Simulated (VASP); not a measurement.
Write the native input for VASP 6.6.1 that does the following.

* Task: single point
* Functional: PBEsol
* Potentials or basis: VASP PAW PBE potentials, release 64 (Ti_sv, O)
* Cutoff: 520 eV
* k mesh: 5 × 5 × 4
* Occupations: fermi-dirac, width 0.05 eV
* Spin: no spin polarisation
* Dipole correction: no
* Further INCAR settings: ALGO = Normal; EDIFF = 1e-06; NBANDS = 33

The structure of TiO2 lies in POSCAR:

```
TiO2
1.0
    4.7690460000      0.0000000000      0.0000000000
    0.0000000000      4.7690460000      0.0000000000
    0.0000000000      0.0000000000      2.8535970000
Ti O
2 4
Direct
    0.0000000000      0.0000000000      0.0000000000
    0.5000000000      0.5000000000      0.5000000000
    0.3044560000      0.3044560000      0.0000000000
    0.6955440000      0.6955440000      0.0000000000
    0.1955440000      0.8044560000      0.5000000000
    0.8044560000      0.1955440000      0.5000000000
```

One way to write it, as run:

INCAR

```
SYSTEM = TiO2
PREC = Accurate
ENCUT = 520
EDIFF = 1E-6
ISMEAR = -1
SIGMA = 0.05
LREAL = .False.
LASPH = .True.
NELM = 120
ALGO = Normal
ISIF = 2
LWAVE = .False.
LCHARG = .False.
GGA = PS
NBANDS = 33
GGA_COMPAT = .False.
```

KPOINTS

```
Automatic mesh
0
Gamma
  5 5 4
  0 0 0
```

Potentials or basis: VASP PAW PBE potentials, release 64 (Ti_sv, O).

Command:

```bash
$ cat potpaw_PBE.64/Ti_sv/POTCAR potpaw_PBE.64/O/POTCAR > POTCAR
$ mpirun -np 1 vasp_std > vasp.out
```

Results of the run:

```json
{
  "Pressure": "-6.5 GPa",
  "Largest force": "0.252 eV/Å",
  "Band gap on the k mesh": "1.85 eV"
}
```

Caveat: the k points lie up to 0.55 Å⁻¹ apart; the PAW data sets were made with another functional, which shifts forces and pressure a little.

It took 35 s on 1 thread of Intel Xeon 8481C, on a shared host, peak memory 0.18 GiB.
